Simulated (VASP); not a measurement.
Crystal: ScTeI4.

```xyz
6
Lattice="6.6506 0.0000 0.0000 -3.3253 5.7596 0.0000 0.0000 0.0000 6.3370" Properties=species:S:1:pos:R:3 pbc="T T T"
Sc    0.0000    3.8398    0.0000
Te    0.0000    3.8398    3.1685
I     3.3253    1.9199    3.1685
I     1.8563    2.7680    0.0000
I     3.3253    0.2236    0.0000
I     4.7943    2.7680    0.0000
```

The cell was generated, and may not be a known phase.

- Program: VASP 6.6.1
- Task: relaxation of cell and atoms
- Functional: PBE
- Potentials or basis: VASP PAW PBE potentials, release 64 (Sc_sv, Te, I)
- Cutoff: 600 eV
- k mesh: 3 × 3 × 4
- Occupations: gaussian, width 0.1 eV
- Spin: no spin polarisation

At the start: pressure 20.8 GPa; volume 40.46 Å³/atom.

Task: Where does the relaxation end?

Result: Over 19 steps the energy falls by 1674.4 meV/atom and the volume is 63.26 Å³/atom (+56.4 %); space group P-6m2 (No. 187, to 0.1 Å) before and after.

The path:
```tsv
step	energy change (eV)	largest force (eV/Å)	pressure (GPa)	volume (Å³)
1	0.0000	7.6137	20.76	242.74
2	-6.2610	2.8764	-1.65	463.63
3	-7.6194	3.6637	1.23	343.19
4	-7.5297	3.7850	0.06	367.06
5	-7.5978	3.7637	0.58	355.10
6	-9.3023	1.5132	-1.27	381.85
7	-9.6482	0.9951	-1.47	397.21
8	-9.7081	0.8924	-1.44	403.42
9	-9.7253	0.8527	-1.40	406.84
10	-10.0041	0.3732	-0.06	371.37
11	-10.0101	0.2642	0.22	365.86
12	-10.0336	0.0984	0.17	367.98
13	-10.0345	0.0559	0.16	368.48
14	-10.0388	0.0876	0.02	372.51
15	-10.0400	0.1113	-0.08	375.60
16	-10.0435	0.0810	-0.03	376.26
17	-10.0456	0.0410	0.04	377.14
18	-10.0457	0.0320	0.05	377.33
19	-10.0467	0.0069	0.02	379.54
```

Final structure:
```
Sc Te I
1.0
     8.84333    0.00000    0.00000
    -4.42167    7.65855    0.00000
     0.00000    0.00000    5.60395
Sc Te I
1 1 4
Direct
  0.33333 0.66667 0.00000
  0.33333 0.66667 0.50000
  0.66667 0.33333 0.50000
  0.51310 0.48690 0.00000
  0.51310 0.02620 0.00000
  0.97380 0.48690 0.00000
```

Caveat: the k points lie up to 0.28 Å⁻¹ apart in the final cell, too coarse for converged energies and pressures of a metal; the volume moved by over 15 % at a fixed basis, so the end points are rough; an odd number of electrons without spin polarisation forces a metal; a magnetic or distorted state may lie lower.

The PBE cell relaxation behind this (6 atoms in its input) took 31 min of wall time on one MPI rank of AMD EPYC 7R43 (Zen 3). Launch command: `mpirun -np 1 vasp_std > vasp.out`. The host was shared, so the time is rough.
